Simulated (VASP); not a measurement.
# CoSi2: single point with r2SCAN+U

CoSi2:

```
Co Si
1.0
     0.00000    2.67800    2.67800
     2.67800    0.00000    2.67800
     2.67800    2.67800    0.00000
Co Si
1 2
Direct
  0.00000 0.00000 0.00000
  0.75000 0.75000 0.75000
  0.25000 0.25000 0.25000
```

```
Program                : VASP 6.6.1
Task                   : single point
Functional             : r2SCAN
Potentials or basis    : VASP PAW PBE potentials, release 64 (Co_sv, Si)
Cutoff                 : 760 eV
k mesh                 : 9 × 9 × 9
Occupations            : fermi-dirac, width 0.05 eV
Spin                   : collinear spin, ferromagnetic start
Starting moments       : [2.0, 0.0, 0.0] μB
Hubbard terms          : Co d U = 3.0 eV
Dipole correction      : no
Further INCAR settings : ALGO = Normal; EDIFF = 1e-06; NBANDS = 24
```

```
Pressure                                              : -5.2 GPa
Net moment                                            : 0.00 μB per cell
Valence electrons inside the program's atomic spheres : Co 15.42; Si 1.60
```

Levels at points of the mesh, in eV from the Fermi level:
Spin up:
```
           k point  band 11  band 12  band 13  band 14  band 15  band 16
(0.00, 0.00, 0.00)     1.23     3.67     3.67     3.67     3.67     3.67
```
Spin down:
| k point | band 9 | band 10 | band 11 | band 12 | band 13 | band 14 | band 15 | band 16 | band 17 | band 18 |
| --- | --- | --- | --- | --- | --- | --- | --- | --- | --- | --- |
| (0.00, 0.00, 0.00) | -2.31 | -2.31 | 1.23 | 3.67 | 3.67 | 3.67 | 3.67 | 3.67 | 3.67 | 6.14 |

Eigenvalues of the final occupation matrices:
| site | spin | trace | eigenvalues |
| --- | --- | --- | --- |
| site 1 d | 1 | 3.51 | 0.65 0.65 0.65 0.78 0.78 |
| site 1 d | 2 | 3.51 | 0.65 0.65 0.65 0.78 0.78 |

It took 12 min on 1 thread of AMD EPYC 7R43 64-Core Processor (Zen 3), on a shared host, peak memory 0.27 GiB.

Caveat: the cell stands under tension; the moments typed at the start vanished in this run; the PAW data sets were made with another functional, which shifts forces and pressure a little; the U is typed as a test and isn't derived for this compound. The state reached can hang on the start; a lower one may exist.
